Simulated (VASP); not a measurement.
Set up this calculation in VASP 6.6.1, as the native input.

| Item | Value |
| --- | --- |
| Task | single point |
| Functional | LDA |
| Potentials or basis | VASP PAW LDA potentials, release 64 (I, Ag) |
| Cutoff | 500 eV |
| k mesh | 7 × 7 × 7 |
| Occupations | fermi-dirac, width 0.05 eV |
| Spin | no spin polarisation |
| Dipole correction | no |
| Further INCAR settings | ALGO = Normal; EDIFF = 1e-06; NBANDS = 16 |

The structure of AgI lies in POSCAR:

```
AgI
1.0
    0.0000000000      3.1927581514      3.1927581514
    3.1927581514      0.0000000000      3.1927581514
    3.1927581514      3.1927581514      0.0000000000
I Ag
1 1
Direct
    0.7500000000      0.7500000000      0.7500000000
    0.0000000000      0.0000000000      0.0000000000
```

One way to write it, as run:

INCAR

```
PREC     = Accurate       # precision mode
ENCUT    = 500            # plane-wave cutoff, eV
EDIFF    = 1E-6           # SCF threshold, eV
ISMEAR   = -1             # smearing method
SIGMA    = 0.05           # smearing width, eV
LREAL    = False          # projectors in reciprocal space
LASPH    = True           # aspherical terms in the spheres
NELM     = 120            # most SCF steps
ALGO     = Normal         # electronic algorithm
ISIF     = 2              # what is computed and relaxed
LWAVE    = False          # write WAVECAR
LCHARG   = False          # write CHGCAR
NBANDS   = 16             # bands
GGA_COMPAT= False
```

KPOINTS

```
regular mesh
0
Gamma
  7 7 7
```

Potentials or basis: VASP PAW LDA potentials, release 64 (I, Ag).

Command:

```sh
$ cat potpaw_LDA.64/I/POTCAR potpaw_LDA.64/Ag/POTCAR > POTCAR
$ mpirun -np 1 vasp_std > vasp.out
```

Results of the run:

```json
{
 "Pressure": "-0.7 GPa",
 "Band gap on the k mesh": "1.09 eV"
}
```

Caveat: spin-orbit coupling is left out, which moves the levels of the heavy elements.

Run time: 39 s on 1 thread of Intel Xeon 8259CL (shared host), peak memory 0.18 GiB.
